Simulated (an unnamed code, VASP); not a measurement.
## AlRu: VASP beside the unnamed code

```
Ru Al
1.0
     2.95387    0.00000    0.00000
     0.00000    2.95387    0.00000
     0.00000    0.00000    2.95387
Ru Al
1 1
Direct
  0.00000 0.00000 0.00000
  0.50000 0.50000 0.50000
```

Alike in both runs: functional LDA; k mesh 14 × 14 × 14; occupations gaussian, width 0.1 eV; no spin polarisation.

The unnamed code relaxed the structure, and its values are those at the end. VASP's run is a single point on that final structure, the one shown.

```csv
,VASP,unnamed code
version,VASP 6.6.1,unnamed code
potentials or method,"VASP PAW LDA potentials, release 64 (Ru_pv, Al), cutoff 500 eV","scalar-relativistic, plane waves, PAW"
valence electrons in the cell,17,19
```

```tsv
	VASP	unnamed code	unnamed code less VASP
gap on the k mesh at the Fermi level (eV)	none	none	-
pressure (GPa)	0.6	0.0	-0.61
```

LDA's correlation is that of Perdew and Zunger in VASP and of Perdew and Wang (1992) in the unnamed code. A gap of «none» marks a metal or a gap that the smearing closes. VASP's potentials hold 17 valence electrons a cell and the unnamed code's 19, so a difference there can come from the potentials and not from the codes.

How long it took:

|  | VASP | unnamed code |
| --- | --- | --- |
| wall time | not given | 4.6 s |
| run on | 1 core | 2 threads |
| processor | Intel Xeon Platinum 8488C (Sapphire Rapids) | AMD EPYC 7R13 (Zen 3) |
| launch command | `mpirun -np 1 vasp_std > vasp.out` | `dft run input.yaml --threads 2 --pin off --max-ram 32768MiB --backend cpu --events-out ev --progress --plain --runs-dir out` |

Each time is that of a single run on a host shared with other jobs, which can slow it. The unnamed code's time covers its whole relaxation, of 5 steps. The unnamed code was a development build.
